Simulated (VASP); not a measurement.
SiO2:

```
Si O
1.0
     4.91350    0.00000    0.00000
    -2.45675    4.25522    0.00000
     0.00000    0.00000    5.40500
Si O
3 6
Direct
  0.46973 0.00000 0.66667
  0.00000 0.46973 0.33333
  0.53027 0.53027 0.00000
  0.41354 0.26758 0.78558
  0.73242 0.14596 0.45225
  0.85404 0.58646 0.11891
  0.26758 0.41354 0.21442
  0.14596 0.73242 0.54775
  0.58646 0.85404 0.88109
```

```yaml
Program: VASP 6.6.1
Task: relaxation of the atoms
Functional: PBE
Potentials_or_basis: VASP PAW PBE potentials, release 64 (Si, O)
Cutoff: 520 eV
k_mesh: 5 × 5 × 4
Occupations: gaussian, width 0.01 eV
Spin: no spin polarisation
```

At the start: pressure 7.5 GPa; volume 12.56 Å³/atom.

Question: Where does the relaxation end?

Answer: Over 14 steps the energy falls by 6.2 meV/atom at a fixed cell; space group P3_221 (No. 154, to 0.1 Å) before and after.

The path:
```csv
step,energy change (eV),largest force (eV/Å),pressure (GPa)
1,0.0000,0.3762,7.46
2,-0.0297,0.2106,5.72
3,-0.0370,0.3361,4.33
4,-0.0222,0.6484,3.03
5,-0.0417,0.1337,3.87
6,-0.0461,0.1094,3.62
7,-0.0536,0.0509,2.86
8,-0.0540,0.0519,2.61
9,-0.0552,0.0235,2.51
10,-0.0554,0.0133,2.43
11,-0.0554,0.0131,2.43
12,-0.0551,0.0696,2.46
13,-0.0554,0.0036,2.43
14,-0.0554,0.0014,2.46
```

Final structure:
```yaml
crystal:
  lattice:
    - [4.91350, 0.00000, 0.00000]
    - [-2.45675, 4.25522, 0.00000]
    - [0.00000, 0.00000, 5.40500]
  atoms:
    - { symbol: Si, position: [0.46525, 0.00000, 0.66667] }
    - { symbol: Si, position: [0.00000, 0.46525, 0.33333] }
    - { symbol: Si, position: [0.53475, 0.53475, 0.00000] }
    - { symbol: O, position: [0.41016, 0.27506, 0.77893] }
    - { symbol: O, position: [0.72494, 0.13510, 0.44559] }
    - { symbol: O, position: [0.86490, 0.58984, 0.11226] }
    - { symbol: O, position: [0.27506, 0.41016, 0.22107] }
    - { symbol: O, position: [0.13510, 0.72494, 0.55441] }
    - { symbol: O, position: [0.58984, 0.86490, 0.88774] }
```

The PBE relaxation behind this (9 atoms in its input) took 13 min on one MPI rank of Intel Xeon 8259CL. The command was `mpirun -np 1 vasp_std > vasp.out`. The host was shared, so the time is rough.
